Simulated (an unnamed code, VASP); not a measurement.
## MnPt2: VASP beside the unnamed code

```
CELL_PARAMETERS angstrom
2.85840 0.00000 0.00000
-1.42920 2.47545 0.00000
0.00000 0.00000 6.53250
ATOMIC_POSITIONS crystal
Pt 0.66851 0.34989 0.31522
Pt 0.34493 0.66798 0.68071
Mn 0.96916 0.97238 0.99415
```

Change from the starting cell: atoms moved at random, drawn with an rms of 0.05 Å.

Alike in both runs: task single point; functional PBEsol; k mesh 11 × 11 × 4; occupations fermi-dirac, width 0.05 eV; collinear spin.

|  | VASP | unnamed code |
| --- | --- | --- |
| version | VASP 6.6.1 | unnamed code |
| potentials or method | VASP PAW PBE potentials, release 64 (Pt, Mn_pv), cutoff 520 eV | all-electron LAPW, scalar-relativistic |

The unnamed code gave:

```
gap on the k mesh at the Fermi level (eV)                     : none
pressure (GPa)                                                : -9.0
traceless stress, the component that is largest in VASP (GPa) : 2.16
rms of the force components (eV/Å)                            : 0.171
net moment per atom (μB)                                      : 1.51
size of the moment on the site where the two differ most (μB) : 0.32
```

Task: Estimate VASP's values.

Result: gap on the k mesh at the Fermi level (eV): none; pressure (GPa): -9.1; traceless stress, the component that is largest in VASP (GPa): 2.27; rms of the force components (eV/Å): 0.171; net moment per atom (μB): 1.51; size of the moment on the site where the two differ most (μB): 0.30.

VASP's potentials were made for PBE, not for PBEsol. Site moments also hang on the region over which each program counts them. Atom by atom the forces differ by 0.006 eV/Å (rms over components). A gap of «none» marks a metal or a gap that the smearing closes. The unnamed code ran all-electron here, and VASP with PAW potentials.

Neither program's run includes spin-orbit coupling.

Run times:

|  | VASP | unnamed code |
| --- | --- | --- |
| wall time | not given | 260 s |
| run on | 1 core | 4 threads |
| processor | virtual AMD Turin | Arm Neoverse V2 |
| launch command | `mpirun -np 1 vasp_std > vasp.out` | `dft run input.yaml --threads 4 --pin off --max-ram 12288MiB --backend cpu --events-out ev --progress --plain --runs-dir out` |

Each run was timed once on a host shared with other jobs, which can slow it. A time includes anything else that the run computed. The unnamed code was a development build.
